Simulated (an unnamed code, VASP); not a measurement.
**Two plane-wave programs on SiO2**

POSCAR

```
SiO2
1.0
   -4.4720405200      4.4720405200      2.6117703500
    4.4720405200     -4.4720405200      2.6117703500
    4.4720405200      4.4720405200     -2.6117703500
Si O
4 8
Direct
    0.8231114200      0.8231114200      0.6462228400
    0.1768885800      0.8231114200      0.0000000000
    0.8231114200      0.1768885800      0.0000000000
    0.1768885800      0.1768885800      0.3537771600
    0.0000000000      0.7914513400      0.7914513400
    0.2085486600      0.0000000000      0.2085486600
    0.7914513400      0.0000000000      0.7914513400
    0.0000000000      0.2085486600      0.2085486600
    0.0000000000      0.0000000000      0.5000000000
    0.5000000000      0.0000000000      0.0000000000
    0.0000000000      0.5000000000      0.0000000000
    0.5000000000      0.5000000000      0.5000000000
```

The input INCAR.step1:

```
SYSTEM = SiO2
  ALGO = Normal
  EDIFF = 1E-4
  ENCUT = 520
  GGA = PE
  ISMEAR = 0
  LASPH = .True.
  LCHARG = .False.
  LREAL = .False.
  LWAVE = .True.
  NBANDS = 44
  NELM = 100
  PREC = Accurate
  SIGMA = 0.01
```

File INCAR.step2:

```
SYSTEM = SiO2
  ALGO = Normal
  EDIFF = 1E-6
  ENCUT = 520
  ISIF = 2
  ISMEAR = 0
  ISTART = 1
  LASPH = .True.
  LCHARG = .False.
  LMIXTAU = .True.
  LREAL = .False.
  LWAVE = .False.
  METAGGA = R2SCAN
  NBANDS = 44
  NELM = 100
  PREC = Accurate
  SIGMA = 0.01
```

The input KPOINTS:

```
k-points
0
Gamma
  6 6 6
  0 0 0
```

File input:

```
crystal:
  lattice:
    - [-4.47204052, 4.47204052, 2.61177035]
    - [4.47204052, -4.47204052, 2.61177035]
    - [4.47204052, 4.47204052, -2.61177035]
  atoms:
    - { symbol: Si, position: [0.82311142, 0.82311142, 0.64622284] }
    - { symbol: Si, position: [0.17688858, 0.82311142, 0.0] }
    - { symbol: Si, position: [0.82311142, 0.17688858, 0.0] }
    - { symbol: Si, position: [0.17688858, 0.17688858, 0.35377716] }
    - { symbol: O, position: [0.0, 0.79145134, 0.79145134] }
    - { symbol: O, position: [0.20854866, 0.0, 0.20854866] }
    - { symbol: O, position: [0.79145134, 0.0, 0.79145134] }
    - { symbol: O, position: [0.0, 0.20854866, 0.20854866] }
    - { symbol: O, position: [0.0, 0.0, 0.5] }
    - { symbol: O, position: [0.5, 0.0, 0.0] }
    - { symbol: O, position: [0.0, 0.5, 0.0] }
    - { symbol: O, position: [0.5, 0.5, 0.5] }
kpoints:
  mp_grid: { grid: [6, 6, 6] }
  band_path:
    path:
      - [0.0, 0.0, 0.0]
      - [0.0, 0.0, 0.5]
      - [-0.5, 0.5, 0.5]
      - [0.3352704438, 0.3352704438, -0.3352704438]
      - [-0.3352704438, 0.6647295562, 0.3352704438]
      - [0.25, 0.25, 0.25]
      - [0.0, 0.5, 0.0]
    npoints: 1
hamiltonian:
  xc: r2scan
scf:
  occupations: { method: fixed }
  n_extra_bands: 7
output:
  forces: true
  stress: true
  eigenvalues: true
```

Alike in both runs: functional r2SCAN; k mesh 6 × 6 × 6; no spin polarisation.

```csv
,VASP,unnamed code
version,VASP 6.6.1,unnamed code
potentials or method,"VASP PAW PBE potentials, release 64 (Si, O)",unnamed-code PAW
plane-wave cutoff (eV),520,500
occupations,"gaussian, width 0.01 eV",fixed
valence electrons in the cell,64,64
task,single point,band structure
```

|  | VASP | unnamed code | unnamed code less VASP |
| --- | --- | --- | --- |
| gap on the k mesh at the Fermi level (eV) | 6.07 | 6.08 | +0.008 |
| least direct gap on the mesh (eV) | 6.08 | 6.08 | +0.008 |
| pressure (GPa) | 0.2 | 0.1 | -0.11 |
| traceless stress, the component that is largest in VASP (GPa) | 0.15 | 0.17 | +0.021 |
| rms of the force components (eV/Å) | 0.003 | 0.010 | +0.0071 |

VASP's potentials were made for PBE, not for r2SCAN. Atom by atom the forces differ by 0.011 eV/Å (rms over components).

Time and hardware:

- unnamed code: 7.5 s of wall time on 1 NVIDIA H100 GPU, with 2 threads of an AMD EPYC 7R13 (Zen 3).

Each time is that of a single run on a host shared with other jobs, which can slow it. A time includes anything else that the run computed. The unnamed code was a development build. These times show the scale of the cost.
